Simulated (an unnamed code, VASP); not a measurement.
YZrF2 in VASP and in the unnamed code

```
Y Zr F
1.0
     4.46048    0.00000    0.00000
     0.00000    4.46048    0.00000
     0.00000    0.00000    2.62768
Y Zr F
1 1 2
Direct
  0.50000 0.50000 0.50000
  0.00000 0.00000 0.00000
  0.50000 0.00000 0.00000
  0.00000 0.50000 0.00000
```

Alike in both runs: task relaxation of cell and atoms; functional PBE; k mesh 4 × 4 × 6; occupations gaussian, width 0.1 eV; no spin polarisation.

```csv
,VASP,unnamed code
version,VASP 6.6.1,unnamed code
potentials or method,"VASP PAW PBE potentials, release 64 (Y_sv, Zr_sv, F_h), cutoff 910 eV","scalar-relativistic, plane waves, PAW"
valence electrons in the cell,37,37
```

The unnamed code gave:

| Property | Result |
| --- | --- |
| gap on the k mesh at the Fermi level, each at its own relaxed structure (eV) | none |
| relaxed volume (Å³/atom) | 17.06 |
| relaxed cell length with the largest relative difference (Å) | 3.353 |

Problem. Estimate VASP's values.

Solution. gap on the k mesh at the Fermi level, each at its own relaxed structure (eV): none; relaxed volume (Å³/atom): 15.80; relaxed cell length with the largest relative difference (Å): 3.069.

A gap of «none» marks a metal or a gap that the smearing closes. One of these differences is far larger than is usual between the two programs; its cause wasn't traced.

The k mesh is coarse, so the values compare programs but aren't converged. Noted on VASP's run: the cutoff is short for stress, so the pressure is rough; the volume moved by over 15 %.

Run times:

- unnamed code: 29 s of wall time on 1 thread of an Arm Neoverse V1, started by `dft run input.yaml --threads 1 --pin off --max-ram 2048MiB --backend cpu --events-out ev --progress --plain --runs-dir out`.

Each time is that of a single run on a shared host, so it is rough. The unnamed code's time covers its whole relaxation, of 12 steps. The unnamed code was a development build.
